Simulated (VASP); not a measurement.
A run of VASP 6.6.1 is set up as follows.

Contents of INCAR:

```
SYSTEM = PtS2
ALGO = Normal
DIPOL = 0.5 0.5 0.500
EDIFF = 1E-6
ENCUT = 520
GGA = PE
IDIPOL = 3
ISIF = 2
ISMEAR = 0
IVDW = 12
LASPH = .True.
LCHARG = .False.
LDIPOL = .True.
LREAL = .False.
LWAVE = .False.
NBANDS = 18
NELM = 60
PREC = Accurate
SIGMA = 0.02
```

File KPOINTS:

```
k-points
0
Gamma
  9 9 1
  0 0 0
```

Contents of POSCAR:

```
PtS2
1.0
    3.6830000000      0.0000000000      0.0000000000
   -1.8415000000      3.1895715621      0.0000000000
    0.0000000000      0.0000000000     30.8254864268
S Pt
2 1
Direct
    0.6666666667      0.3333333333      0.4576162406
    0.3333333333      0.6666666667      0.5423837594
    0.0000000000      0.0000000000      0.5000000000
```

Potentials or basis: VASP PAW PBE potentials, release 64 (S, Pt).

The run is started by

```sh
$ cat potpaw_PBE.64/S/POTCAR potpaw_PBE.64/Pt/POTCAR > POTCAR
$ mpirun -np 1 vasp_std > vasp.out
```

Estimate the largest force.

1.500 eV/Å.

Estimate the dispersion energy per atom.

-0.251 eV.

Estimate the band gap on the k mesh.

1.61 eV (least direct gap 1.68 eV).

Forces in eV/Å, atoms in the order of the input:
```
S    0.000  0.000  1.500
S    0.000  0.000 -1.500
Pt   0.000  0.000  0.000
```

Caveat: spin-orbit coupling is left out, which moves the levels of the heavy elements.

Run time: the PBE+D3(BJ) single point behind this (3 atoms in its input) needed 87 s (wall time) on one MPI rank of Intel Xeon Platinum 8559C (Emerald Rapids). The host was shared with other jobs, which can slow a run.
